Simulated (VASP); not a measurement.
# GaN in VASP: notebook

GaN is run at these levels: PBE+D3(BJ); tasks: single point.

All numbers are computed with VASP 6.6.1; they aren't measurements. Logs are shortened: lines on timing, memory, paths and dates and some standing lists are left out, and cuts for length are marked.

## (1) The cell of the first run

The cell holds a slab with vacuum, 2 atoms: a = 3.275 Å, b = 3.275 Å, c = 28.000 Å, α = 90.00°, β = 90.00°, γ = 120.00°.

## (2) Single point, PBE+D3(BJ)

INCAR reads:

```
ALGO     = Normal         # electronic algorithm
DIPOL    = 0.5 0.5 0.500
EDIFF    = 1E-6           # SCF threshold, eV
ENCUT    = 520            # plane-wave cutoff, eV
GGA      = PE             # functional
GGA_COMPAT= False        
IDIPOL   = 3            
ISIF     = 2              # what is computed and relaxed
ISMEAR   = 0              # smearing method
IVDW     = 12             # dispersion correction
LASPH    = True           # aspherical terms in the spheres
LCHARG   = True           # write CHGCAR
LDIPOL   = True         
LELF     = True           # ELF
LREAL    = False          # projectors in reciprocal space
LVACPOTAV= True         
LVHAR    = True         
LWAVE    = False          # write WAVECAR
NBANDS   = 16             # bands
NELM     = 120            # most SCF steps
NELMDL   = -8           
PREC     = Accurate       # precision mode
SIGMA    = 0.02           # smearing width, eV
```

KPOINTS reads:

```
k-points
0
Gamma
  12 12 1
```

POSCAR reads:

```
GaN
1.0
    3.2750000000      0.0000000000      0.0000000000
   -1.6375000000      2.8362331974      0.0000000000
    0.0000000000      0.0000000000     28.0000000000
Ga N
1 1
Direct
    0.3333333333      0.6666666667      0.5178571429
    0.6666666667      0.3333333333      0.4821428571
```

Potentials or basis: VASP PAW PBE potentials, release 64 (Ga_d, N).

Run with:

```
$ cat potpaw_PBE.64/Ga_d/POTCAR potpaw_PBE.64/N/POTCAR > POTCAR
$ mpirun -np 1 vasp_std > vasp.out
```

OUTCAR:

```text
EDIFF = 1E-6
   ENCUT = 520
   GGA = PE
   ISIF = 2
   ISMEAR = 0
   IVDW = 12
   LASPH = True
   LREAL = False
   NELM = 120
   NELMDL = -8
   PREC = Accurate
 IVDW          = 12

 ion  position               nearest neighbor table
   1  0.333  0.667  0.518-   2 2.14   2 2.14   2 2.14
   2  0.667  0.333  0.482-   1 2.14   1 2.14   1 2.14

  LATTYP: Found a hexagonal cell.
 ALAT       =     3.2750000000
 C/A-ratio  =     8.5496183206

  Lattice vectors:

 A1 = (   3.2750000000,   0.0000000000,   0.0000000000)
 A2 = (  -1.6375000000,   2.8362331974,   0.0000000000)
 A3 = (   0.0000000000,   0.0000000000,  28.0000000000)

Analysis of symmetry for initial positions (statically):
=====================================================================
 Subroutine PRICEL returns:
 Original cell was already a primitive cell.

 Routine SETGRP: Setting up the symmetry group for a
 hexagonal supercell.

 Subroutine GETGRP returns: Found  6 space group operations
 (whereof  6 operations were pure point group operations)
 out of a pool of 24 trial point group operations.

The static configuration has the point symmetry C_3v.

Analysis of symmetry for dynamics (positions and initial velocities):
=====================================================================
 Subroutine PRICEL returns:
 Original cell was already a primitive cell.

 Routine SETGRP: Setting up the symmetry group for a
 hexagonal supercell.

 Subroutine GETGRP returns: Found  6 space group operations
 (whereof  6 operations were pure point group operations)
 out of a pool of 24 trial point group operations.

The dynamic configuration has the point symmetry C_3v.

 Subroutine INISYM returns: Found  6 space group operations
 (whereof  6 operations are pure point group operations),
 and found     1 'primitive' translations

----------------------------------------------------------------------------------------

                                     Primitive cell

  volume of cell :     260.0826

  direct lattice vectors                    reciprocal lattice vectors
     3.275000000  0.000000000  0.000000000     0.305343511  0.176290159  0.000000000
    -1.637500000  2.836233197  0.000000000     0.000000000  0.352580317  0.000000000
     0.000000000  0.000000000 28.000000000     0.000000000  0.000000000  0.035714286

  length of vectors
     3.275000000  3.275000000 28.000000000     0.352580317  0.352580317  0.035714286

[... 76 lines left out ...]
   EDIFFG = 0.1E-04   stopping-criterion for IOM
   NSW    =      0    number of steps for IOM
   IBRION =     -1    ionic relax: 0-MD 1-quasi-New 2-CG
   NFREE  =      0    steps in history (QN), initial steepest desc. (CG)
   ISIF   =      2    stress and relaxation
   ISYM   =      2    0-nonsym 1-usesym 2-fastsym
   POTIM  = 0.5000    time-step for ionic-motion
   TEBEG  =    0.0;   TEEND  =   0.0 temperature during run
   PSTRESS=    0.0 pullay stress
   NELECT =      18.0000    total number of electrons
   NUPDOWN=      -1.0000    fix difference up-down
   EMIN   =  10.00;   EMAX   =-10.00  energy-range for DOS
   EFERMI =   0.00;   METHOD = LEGACY
   ISMEAR =     0;   SIGMA  =   0.02  broadening in eV -4-tet -1-fermi 0-gaus
   EFERMI_NEDOS =   21; number of points for ismear=-14 and -15
   IALGO  =     38    algorithm
   IMIX   =      4    mixing-type and parameters
     AMIX     =   0.40;   BMIX     =  1.00
     AMIX_MAG =   1.60;   BMIX_MAG =  1.00
  volume/ion in A,a.u.               =     130.04       877.56
  Fermi-wavevector in a.u.,A,eV,Ry     =   0.672143  1.270167  6.146795  0.451777
  Thomas-Fermi vector in A             =   1.748175
   LORBIT       =      0    0 simple, 1 ext, 2 COOP (PROOUT), +10 PAW based schemes
   GGA     = PE    functional components
   LHFCALC =     F    Hartree Fock is set to
   AEXX    =    0.0000 exact exchange contribution
   IVDW    =    12    specifies the selected vdW correction
   LEPSILON=     F    determine dielectric tensor
   LRPA    =     F    only Hartree local field effects (RPA)
 non-spin polarized calculation
 Gauss-broadening in eV      SIGMA  =   0.02
  energy-cutoff  :      520.00
  volume of cell :      260.08
 maximum number of plane-waves:      7062
   NGX = 13   NGY = 13   NGZ =105

 number of electron      17.9999998 magnetization

 dipolmoment           0.000000      0.000000     -0.199363 electrons x Angstroem

 Free energy of the ion-electron system (eV)
  ---------------------------------------------------
  ext. energy  EPLUGINS =         0.00000000
  ---------------------------------------------------
  free energy    TOTEN  =        -9.11121888 eV

  energy without entropy =       -9.11121792  energy(sigma->0) =       -9.11121840

 E-fermi :  -3.8502     XC(G=0):  -1.6895

 val. band max:       -3.8981559770   @ k =   0.0000   0.0000   0.0000
 cond. band min:      -3.8049071015   @ k =   0.0000   0.0000   0.0000
 fundamental gap:      0.0932488755
 Fermi energy:        -3.8501550037

 k-point     1 :       0.0000    0.0000    0.0000
  band No.  band energies     occupation
      1     -18.3555      2.00000
      2     -18.0929      2.00000
      3     -18.0929      2.00000
      4     -18.0176      2.00000
      5     -18.0176      2.00000
      6     -17.3939      2.00000
[... 338 lines left out ...]
      3     -18.0928      2.00000
      4     -18.0267      2.00000
      5     -17.9584      2.00000
      6     -15.5907      2.00000
[... 8 lines left out ...]
     15       5.0619      0.00000
     16       5.3094      0.00000

------------------------ aborting loop because EDIFF is reached ----------------------------------------

 Edisp (eV)   -0.16667

 E8    (eV) :    -0.0708

  FORCE on cell =-STRESS in cart. coord.  units (eV):
  Direction    XX          YY          ZZ          XY          YZ          ZX
  --------------------------------------------------------------------------------------
  -------------------------------------------------------------------------------------
  Total      -2.39227    -2.39227    -4.97316    -0.00000     0.00000     0.00000
  in kB     -14.73702   -14.73702   -30.63596    -0.00000     0.00000     0.00000
  external pressure =      -20.04 kB  Pullay stress =        0.00 kB

 VOLUME and BASIS-vectors are now :
 -----------------------------------------------------------------------------
  energy-cutoff  :      520.00
  volume of cell :      260.08
      direct lattice vectors                 reciprocal lattice vectors
     3.275000000  0.000000000  0.000000000     0.305343511  0.176290159  0.000000000
    -1.637500000  2.836233197  0.000000000     0.000000000  0.352580317  0.000000000
     0.000000000  0.000000000 28.000000000     0.000000000  0.000000000  0.035714286

 POSITION                                       TOTAL-FORCE (eV/Angst)
 -----------------------------------------------------------------------------------
     -0.00000      1.89082     14.50000        -0.000000      0.000000     -4.973641
      1.63750      0.94541     13.50000         0.000000     -0.000000      4.973641
 -----------------------------------------------------------------------------------
    total drift:                                0.000000     -0.000000      0.000057

  FREE ENERGIE OF THE ION-ELECTRON SYSTEM (eV)
  ---------------------------------------------------
  free  energy   TOTEN  =        -9.2778908434 eV

  energy  without entropy=       -9.2778898807  energy(sigma->0) =       -9.27789036

 vacuum level on the upper side and lower side of the slab        -1.023         2.862
```

Wall time 3 min (1 thread of Intel Xeon 8481C, shared host); peak memory 0.37 GiB.

What came out:

```yaml
Free_energy: -9.2779 eV
Largest_force: 4.974 eV/Å
Band_gap_on_the_k_mesh: 0.09 eV
Dispersion_energy_per_atom: -0.083 eV
```

Forces on the atoms (eV/Å):
```
Ga   0.000  0.000 -4.974
N    0.000  0.000  4.974
```

Caveat: semilocal functionals underestimate gaps, and a narrow one can read as zero.

## (3) Single point, PBE+D3(BJ)

This run uses another cell than the first one.

INCAR reads:

```
SYSTEM = GaN
PREC = Accurate ; ENCUT = 520
EDIFF = 1E-6 ; ISMEAR = 0
SIGMA = 0.02 ; LREAL = .False.
LASPH = .True. ; NELM = 120
ALGO = Normal ; ISIF = 2
LWAVE = .False. ; LCHARG = .True.
LDIPOL = .True. ; IDIPOL = 3
DIPOL = 0.5 0.5 0.500 ; GGA = PE
IVDW = 12 ; LELF = .True.
LVHAR = .True. ; LVACPOTAV = .True.
NBANDS = 16 ; GGA_COMPAT = .False.
NELMDL = -8
```

KPOINTS reads:

```
Automatic mesh
0
Gamma
  12 12 1
  0 0 0
```

POSCAR reads:

```
GaN
1.0
    3.3990000000      0.0000000000      0.0000000000
   -1.6995000000      2.9436203475      0.0000000000
    0.0000000000      0.0000000000     28.0000000000
Ga N
1 1
Direct
    0.3333333333      0.6666666667      0.5076607143
    0.6666666667      0.3333333333      0.4923392857
```

Potentials or basis: VASP PAW PBE potentials, release 64 (Ga_d, N).

Run with:

```
$ cat potpaw_PBE.64/Ga_d/POTCAR potpaw_PBE.64/N/POTCAR > POTCAR
$ mpirun -np 1 vasp_std > vasp.out
```

Run time: 3.9 min. Hardware: 1 thread of Intel Xeon 8481C, shared host; peak memory 0.45 GiB.

Results (log left out):

```yaml
Free_energy: -10.9420 eV
Largest_force: 1.788 eV/Å
Band_gap_on_the_k_mesh: 1.34 eV (least direct gap 1.59 eV)
Dispersion_energy_per_atom: -0.078 eV
```

Forces in eV/Å, atoms in the order of the input:
```
Ga   0.000  0.000 -1.788
N    0.000  0.000  1.788
```

Levels at points of the mesh, in eV from the valence-band top:
```tsv
k point	band 5	band 6	band 7	band 8	band 9	band 10	band 11	band 12	band 13	band 14
(0.00, 0.00, 0.00)	-13.33	-12.61	-2.43	-0.26	-0.26	1.34	4.00	4.85	5.48	6.20
(0.50, 0.00, 0.00)	-13.22	-11.40	-5.29	-1.50	-0.33	3.05	4.79	7.59	8.66	8.97
```

## (4) Single point, PBE+D3(BJ)

This run uses another cell than the first one.

INCAR reads:

```
  PREC = Accurate
  ENCUT = 520
  EDIFF = 1E-6
  ISMEAR = 0
  SIGMA = 0.02
  LREAL = False
  LASPH = True
  NELM = 120
  ALGO = Normal
  ISIF = 2
  LWAVE = False
  LCHARG = False
  LDIPOL = True
  IDIPOL = 3
  DIPOL = 0.5 0.5 0.500
  GGA = PE
  IVDW = 12
  NBANDS = 16
  GGA_COMPAT = False
  NELMDL = -8
```

KPOINTS reads:

```
Automatic mesh
0
Gamma
  12 12 1
```

POSCAR reads:

```
GaN
1.0
    3.0280000000      0.0000000000      0.0000000000
   -1.5140000000      2.6223249227      0.0000000000
    0.0000000000      0.0000000000     28.0000000000
Ga N
1 1
Direct
    0.3333333333      0.6666666667      0.5025535714
    0.6666666667      0.3333333333      0.4974464286
```

Potentials or basis: VASP PAW PBE potentials, release 64 (Ga_d, N).

Run with:

```
$ cat potpaw_PBE.64/Ga_d/POTCAR potpaw_PBE.64/N/POTCAR > POTCAR
$ mpirun -np 1 vasp_std > vasp.out
```

OUTCAR:

```text
PREC = Accurate
   ENCUT = 520
   EDIFF = 1E-6
   ISMEAR = 0
   LREAL = False
   LASPH = True
   NELM = 120
   ISIF = 2
   GGA = PE
   IVDW = 12
   NELMDL = -8
 IVDW          = 12

 ion  position               nearest neighbor table
   1  0.333  0.667  0.503-   2 1.75   2 1.75   2 1.75
   2  0.667  0.333  0.497-   1 1.75   1 1.75   1 1.75

  LATTYP: Found a hexagonal cell.
 ALAT       =     3.0280000000
 C/A-ratio  =     9.2470277411

  Lattice vectors:

 A1 = (   3.0280000000,   0.0000000000,   0.0000000000)
 A2 = (  -1.5140000000,   2.6223249227,   0.0000000000)
 A3 = (   0.0000000000,   0.0000000000,  28.0000000000)

Analysis of symmetry for initial positions (statically):
=====================================================================
 Subroutine PRICEL returns:
 Original cell was already a primitive cell.

 Routine SETGRP: Setting up the symmetry group for a
 hexagonal supercell.

 Subroutine GETGRP returns: Found  6 space group operations
 (whereof  6 operations were pure point group operations)
 out of a pool of 24 trial point group operations.

The static configuration has the point symmetry C_3v.

Analysis of symmetry for dynamics (positions and initial velocities):
[... 161 lines left out ...]
 Fermi energy:        -3.8828490846

 k-point     1 :       0.0000    0.0000    0.0000
  band No.  band energies     occupation
      1     -20.2374      2.00000
      2     -17.4477      2.00000
      3     -17.4477      2.00000
      4     -16.9313      2.00000
      5     -16.9313      2.00000
      6     -16.3550      2.00000
[... 338 lines left out ...]
      3     -17.1118      2.00000
      4     -17.0517      2.00000
      5     -16.9282      2.00000
      6     -14.5664      2.00000
[... 8 lines left out ...]
     15       7.6939      0.00000
     16       7.8833      0.00000

------------------------ aborting loop because EDIFF is reached ----------------------------------------

 vacuum level on the upper side and lower side of the slab       (xc-potential included)        -0.481         0.463

 Edisp (eV)   -0.20032

 E8    (eV) :    -0.0851

  FORCE on cell =-STRESS in cart. coord.  units (eV):
  Direction    XX          YY          ZZ          XY          YZ          ZX
  --------------------------------------------------------------------------------------
  -------------------------------------------------------------------------------------
  Total       7.21406     7.21406    -0.04660     0.00000     0.00000     0.00000
  in kB      51.98644    51.98644    -0.33579     0.00000     0.00000     0.00000
  external pressure =       34.55 kB  Pullay stress =        0.00 kB

 VOLUME and BASIS-vectors are now :
 -----------------------------------------------------------------------------
  energy-cutoff  :      520.00
  volume of cell :      222.33
      direct lattice vectors                 reciprocal lattice vectors
     3.028000000  0.000000000  0.000000000     0.330250991  0.190670498  0.000000000
    -1.514000000  2.622324923  0.000000000     0.000000000  0.381340997  0.000000000
     0.000000000  0.000000000 28.000000000     0.000000000  0.000000000  0.035714286

 POSITION                                       TOTAL-FORCE (eV/Angst)
 -----------------------------------------------------------------------------------
     -0.00000      1.74822     14.07150         0.000000     -0.000000     -0.247248
      1.51400      0.87411     13.92850        -0.000000      0.000000      0.247248
 -----------------------------------------------------------------------------------
    total drift:                                0.000001     -0.000001     -0.000542

  FREE ENERGIE OF THE ION-ELECTRON SYSTEM (eV)
  ---------------------------------------------------
  free  energy   TOTEN  =       -11.2139680773 eV

  energy  without entropy=      -11.2139680773  energy(sigma->0) =      -11.21396808

 vacuum level on the upper side and lower side of the slab         0.530         1.492
```

OSZICAR:

```text
N       E                     dE             d eps       ncg     rms          rms(c)
DAV:   1     0.118073858286E+03    0.11807E+03   -0.78649E+03   656   0.909E+02
DAV:   2     0.452795923180E+01   -0.11355E+03   -0.10312E+03   808   0.209E+02
DAV:   3    -0.136351553149E+02   -0.18163E+02   -0.18027E+02   720   0.863E+01
[... 20 lines left out ...]
DAV:  24    -0.110136315395E+02   -0.11472E-04   -0.52015E-06   744   0.147E-02    0.458E-03
DAV:  25    -0.110136401368E+02   -0.85974E-05   -0.34136E-07   560   0.463E-03    0.301E-03
DAV:  26    -0.110136432245E+02   -0.30876E-05   -0.14424E-07   568   0.244E-03    0.302E-03
DAV:  27    -0.110136450606E+02   -0.18361E-05   -0.48406E-07   576   0.894E-03    0.614E-04
DAV:  28    -0.110136452194E+02   -0.15888E-06   -0.20673E-07   616   0.311E-03
   1 F= -.11213968E+02 E0= -.11213968E+02  d E =-.242792E-17
```

stdout:

```text
POSCAR found type information on POSCAR GaN
 POSCAR found :  2 types and       2 ions
 scaLAPACK will be used
 LDA part: xc-table for (Slater+PW92), standard interpolation
 POSCAR, INCAR and KPOINTS ok, starting setup
 FFT: planning ... GRIDC
 FFT: planning ... GRID_SOFT
 FFT: planning ... GRID
 WAVECAR not read
 entering main loop
```

Wall time 2.4 min (1 thread of Intel Xeon (Emerald Rapids), shared host); peak memory 0.36 GiB.

Results:

```yaml
Free_energy: -11.2140 eV
Largest_force: 0.247 eV/Å
Band_gap_on_the_k_mesh: 2.61 eV
Dispersion_energy_per_atom: -0.100 eV
```

Forces in eV/Å, atoms in the order of the input:
```
Ga   0.000  0.000 -0.247
N    0.000  0.000  0.247
```

## (5) Summary

| cell | gap on the mesh (eV) | largest force (eV/Å) |
| --- | --- | --- |
| a = 3.275, b = 3.275, c = 28.000 Å, angles 90.0, 90.0, 120.0°, 2 atoms, atomic positions A | 0.09 | 4.97 |
| a = 3.399, b = 3.399, c = 28.000 Å, angles 90.0, 90.0, 120.0°, 2 atoms, atomic positions B | 1.34 | 1.79 |
| a = 3.028, b = 3.028, c = 28.000 Å, angles 90.0, 90.0, 120.0°, 2 atoms, atomic positions C | 2.61 | 0.25 |

Alike in all rows: task single point; level PBE+D3(BJ); potentials or basis VASP PAW PBE potentials, release 64 (Ga_d, N); no spin polarisation; k mesh 12 × 12 × 1; cutoff (eV) 520; smearing gaussian 0.02 eV.

Caveats: semilocal functionals underestimate gaps, and a narrow one can read as zero (at least some runs).

Absolute energies hang on the potentials; compare differences alone.
